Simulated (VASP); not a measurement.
The system is SnTe.

```
Sn Te
1.0
     0.00000    3.61115    3.61115
     3.61115    0.00000    3.61115
     3.61115    3.61115    0.00000
Sn Te
1 1
Direct
  0.00000 0.00000 0.00000
  0.75000 0.75000 0.75000
```

Base run:

```yaml
Program: VASP 6.6.1
Functional: PBEsol
Potentials_or_basis: VASP PAW PBE potentials, release 64 (Sn_d, Te)
Cutoff: 500 eV
k_mesh: 5 × 5 × 5, shifted
Occupations: fermi-dirac, width 0.05 eV
Spin: no spin polarisation
```

Its results: band gap on the k mesh 0.38 eV (least direct gap 0.85 eV); pressure -1.4 GPa.

Problem. The run is repeated on the same cell with these changes: functional from PBEsol to BLYP. What comes out?

Solution. Band gap on the k mesh 0.47 eV (least direct gap 0.90 eV); pressure 1.6 GPa.

BLYP binds less tightly than PBEsol, so the same cell stands under more pressure.

Caveats: semilocal functionals underestimate gaps, and a narrow one can read as zero; the PAW data sets were made with another functional, which shifts forces and pressure a little; spin-orbit coupling is left out, which moves the levels of the heavy elements; a shifted mesh leaves out Γ, where band edges can lie.

A k mesh can miss the band edges.

Wall time of the runs with 2 atoms in the input: PBEsol single point, 2.7 min; BLYP single point, 2.9 min. They ran on one MPI rank of Intel Xeon 8259CL. Launch command: `mpirun -np 1 vasp_std > vasp.out`. This isn't a like-for-like benchmark. The hosts were shared with other jobs.
